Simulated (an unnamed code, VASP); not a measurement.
**One calculation of TiTe2, two programs**

```
Ti Te
1.0
     0.00000    3.44012    3.44012
     3.44012    0.00000    3.44012
     3.44012    3.44012    0.00000
Ti Te
1 2
Direct
  0.00000 0.00000 0.00000
  0.25000 0.25000 0.25000
  0.75000 0.75000 0.75000
```

Alike in both runs: task single point; functional r2SCAN; k mesh 4 × 4 × 4; occupations fermi-dirac, width 0.02 eV; no spin polarisation.

|  | VASP | unnamed code |
| --- | --- | --- |
| version | VASP 6.6.1 | unnamed code |
| potentials or method | VASP PAW PBE potentials, release 64 (Ti_sv, Te) | plane waves |
| plane-wave cutoff (eV) | 550 | 500 |
| valence electrons in the cell | 24 | 44 |

The unnamed code gave:

```
pressure (GPa) : 0.4
```

**Question.** Estimate VASP's values.

**Answer.** Pressure (GPa): 0.5.

VASP's potentials were made for PBE, not for r2SCAN. VASP's potentials hold 24 valence electrons a cell and the unnamed code's 44, so a difference there can come from the potentials and not from the codes.

The k mesh is coarse, so the values compare programs but aren't converged. Spin-orbit coupling is off throughout.

Time and hardware:

|  | VASP | unnamed code |
| --- | --- | --- |
| wall time | not given | 3.1 s |
| run on | 1 core | 4 threads |
| processor | Intel Xeon (Emerald Rapids) | not recorded |
| launch command | `mpirun -np 1 vasp_std > vasp.out` | `dft run input.yaml --threads 4 --pin off --max-ram 3686MiB --backend cpu --events-out ev --progress --plain --runs-dir out` |

Each run was timed once on a shared host, so it is rough. A time includes anything else that the run computed. The unnamed code was a development build. These times show the scale of the cost.
